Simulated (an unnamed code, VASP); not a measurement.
# One calculation of Cs3In, two programs

The input INCAR:

```
SYSTEM = Cs3In
  ALGO = Normal
  EDIFF = 1E-6
  ENCUT = 500
  GGA = PE
  GGA_COMPAT = .False.
  ISIF = 2
  ISMEAR = 0
  LASPH = .True.
  LCHARG = .False.
  LREAL = .False.
  LWAVE = .False.
  NBANDS = 28
  NELM = 120
  PREC = Accurate
  SIGMA = 0.1
```

Contents of KPOINTS:

```
k-points
0
Gamma
  12 12 12
  0 0 0
```

The input POSCAR:

```
Cs3In
1.0
   -3.5539895549      3.5539895549      5.1148526366
    3.5539895549     -3.5539895549      5.1148526366
    3.5539895549      3.5539895549     -5.1148526366
Cs In
3 1
Direct
    0.7500000000      0.2500000000      0.5000000000
    0.2500000000      0.7500000000      0.5000000000
    0.5000000000      0.5000000000      0.0000000000
    0.0000000000      0.0000000000      0.0000000000
```

Input for the unnamed code:

```yaml
crystal:
  lattice:
    - [-3.5539895549, 3.5539895549, 5.1148526366]
    - [3.5539895549, -3.5539895549, 5.1148526366]
    - [3.5539895549, 3.5539895549, -5.1148526366]
  atoms:
    - { symbol: Cs, position: [0.75, 0.25, 0.5] }
    - { symbol: Cs, position: [0.25, 0.75, 0.5] }
    - { symbol: Cs, position: [0.5, 0.5, 0.0] }
    - { symbol: In, position: [0.0, 0.0, 0.0] }
basis:
  ecutwfc: 420
kpoints:
  mp_grid: { grid: [12, 12, 12] }
hamiltonian:
  xc: pbe
scf:
  occupations: { method: gaussian, width: 0.1 }
  mixing: { preconditioner: ldos }
  eigensolver: { kind: davidson }
output:
  forces: true
  eigenvalues: true
  stress: true
```

Alike in both runs: task single point; functional PBE; k mesh 12 × 12 × 12; occupations gaussian, width 0.1 eV; no spin polarisation.

```csv
,VASP,unnamed code
version,VASP 6.6.1,unnamed code
potentials or method,"VASP PAW PBE potentials, release 64 (Cs_sv, In_d)","scalar-relativistic, plane waves, PAW"
plane-wave cutoff (eV),500,420
valence electrons in the cell,40,40
```

```tsv
	VASP	unnamed code	unnamed code less VASP
gap on the k mesh at the Fermi level (eV)	none	none	-
pressure (GPa)	0.0	0.0	+0.01
```

A gap of «none» marks a metal or a gap that the smearing closes. With one functional, cell and mesh, what is left measures potentials, basis and numerics.

Neither program's run includes spin-orbit coupling.

Run times:

|  | unnamed code | VASP |
| --- | --- | --- |
| wall time | 185 s | not given |
| run on | 1 thread | 1 core |
| processor | Arm Neoverse N1 | Intel Xeon 8259CL |
| launch command | `dft run input.yaml --threads 1 --pin off --max-ram 2560MiB --backend cpu --events-out ev --progress --plain --runs-dir out` | `mpirun -np 1 vasp_std > vasp.out` |

Each time is that of a single run on a host shared with other jobs, which can slow it. A time includes anything else that the run computed. The unnamed code was a development build. These times show the scale of the cost.
